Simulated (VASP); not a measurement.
Input of a VASP 6.6.1 run:

Contents of INCAR:

```
SYSTEM = CsGe3Cl
  PREC = Accurate
  ENCUT = 520
  EDIFF = 1E-7
  ISMEAR = 0
  SIGMA = 0.1
  LREAL = .False.
  LASPH = .True.
  NELM = 60
  ALGO = Fast
  ISIF = 2
  LWAVE = .False.
  LCHARG = .True.
  GGA = PE
  LELF = .True.
  LVHAR = .True.
  NBANDS = 37
```

Contents of KPOINTS:

```
regular mesh
0
Gamma
  4 4 4
  0 0 0
```

The input POSCAR:

```
CsGe3Cl
1.0
    5.3417043166      0.0000000000      0.0000000000
    0.0000000000      5.3417043166      0.0000000000
    0.0000000000      0.0000000000      5.3417043166
Cs Ge Cl
1 3 1
Direct
    0.0000000000      0.0000000000      0.0000000000
    0.0000000000      0.5000000000      0.5000000000
    0.5000000000      0.0000000000      0.5000000000
    0.5000000000      0.5000000000      0.0000000000
    0.5000000000      0.5000000000      0.5000000000
```

Potentials or basis: VASP PAW PBE potentials, release 64 (Cs_sv, Ge_d, Cl).

Run with:

```sh
$ cat potpaw_PBE.64/Cs_sv/POTCAR potpaw_PBE.64/Ge_d/POTCAR potpaw_PBE.64/Cl/POTCAR > POTCAR
$ mpirun -np 1 vasp_std > vasp.out
```

Q: Estimate the band gap on the k mesh.

A: Zero (bands 29 and 30 overlap by 0.73 eV).

Q: Estimate the pressure.

A: 0.4 GPa.

Caveat: spin-orbit coupling is left out, which moves the levels of the heavy elements.

Time and hardware: the PBE single point behind this (5 atoms in its input) took 82 s (wall time) on one MPI rank of virtual AMD Turin. The host was shared, so the time is rough.
